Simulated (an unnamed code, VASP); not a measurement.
# TlHO4: VASP beside the unnamed code

INCAR

```
SYSTEM = TlHO4
PREC = Accurate
ENCUT = 520
EDIFF = 1E-6
ISMEAR = -1
SIGMA = 0.1
LREAL = .FALSE.
LASPH = .TRUE.
NELM = 100
ALGO = Normal
ISIF = 2
LWAVE = .FALSE.
LCHARG = .FALSE.
GGA = PS
NBANDS = 28
```

File KPOINTS:

```
Automatic mesh
0
G
  8 8 8
  0 0 0
```

File POSCAR:

```
TlHO4
1.0
    0.0000000000      3.5407140000      3.5407140000
    3.5407140000      0.0000000000      3.5407140000
    3.5407140000      3.5407140000      0.0000000000
Tl H O
1 1 4
Direct
    0.5000000000      0.5000000000      0.5000000000
    0.0000000000      0.0000000000      0.0000000000
    0.1270000000      0.1270000000      0.1270000000
    0.6190000000      0.1270000000      0.1270000000
    0.1270000000      0.1270000000      0.6190000000
    0.1270000000      0.6190000000      0.1270000000
```

Input for the unnamed code:

```yaml
crystal:
  lattice:
    - [0.0, 3.540714, 3.540714]
    - [3.540714, 0.0, 3.540714]
    - [3.540714, 3.540714, 0.0]
  atoms:
    - { symbol: Tl, position: [0.5, 0.5, 0.5] }
    - { symbol: H, position: [0.0, 0.0, 0.0] }
    - { symbol: O, position: [0.127, 0.127, 0.127] }
    - { symbol: O, position: [0.619, 0.127, 0.127] }
    - { symbol: O, position: [0.127, 0.127, 0.619] }
    - { symbol: O, position: [0.127, 0.619, 0.127] }
  symmetry: { tolerance: 0.0003 }
kpoints:
  mp_grid: { grid: [8, 8, 8], shift: [0, 0, 0] }
  band_path:
    path:
      - [0.0, 0.0, 0.0]
      - [-0.5, -0.5, 0.0]
      - [-0.375, -0.375, 0.25]
      - [-0.375, 0.0, 0.375]
      - [0.0, 0.0, 0.0]
      - [0.0, 0.0, 0.5]
      - [-0.5, -0.25, 0.25]
      - [-0.5, -0.5, 0.0]
    npoints: 8
magnetization:
  spin_polarized: false
scf:
  occupations: { method: fermi_dirac }
  lower_state_search: "off"
  max_iter: 200
hamiltonian:
  pseudopotentials: { kind: paw }
  xc: pbesol
basis:
  ecutwfc: 420
  fft_grid_basis: typed
output:
  forces: true
  stress: true
  eigenvalues: true
  bader: true
  populations: true
  elf: true
  write_potential: true
  volumetric_format: npy
  dos:
    e_range: [-12, 8]
    de: 0.05
    projected: { site_lists: { H: [H], O: [O], Tl: [Tl] } }
checkpoint:
  read: saved_state
```

Alike in both runs: task single point; functional PBEsol; k mesh 8 × 8 × 8; no spin polarisation.

```csv
,VASP,unnamed code
version,VASP 6.6.1,unnamed code
potentials or method,"VASP PAW PBE potentials, release 64 (Tl_d, H, O)",PAW plane waves
plane-wave cutoff (eV),520,420
occupations,"fermi-dirac, width 0.1 eV",fermi-dirac
valence electrons in the cell,38,38
```

VASP gave:

```
pressure (GPa)                     : -15.8
rms of the force components (eV/Å) : 0.123
```

What did the unnamed code give for the same quantities?

Pressure (GPa): -15.7; rms of the force components (eV/Å): 0.128.

VASP's potentials were made for PBE, not for PBEsol. Atom by atom the forces differ by 0.004 eV/Å (rms over components).

Neither program's run includes spin-orbit coupling.
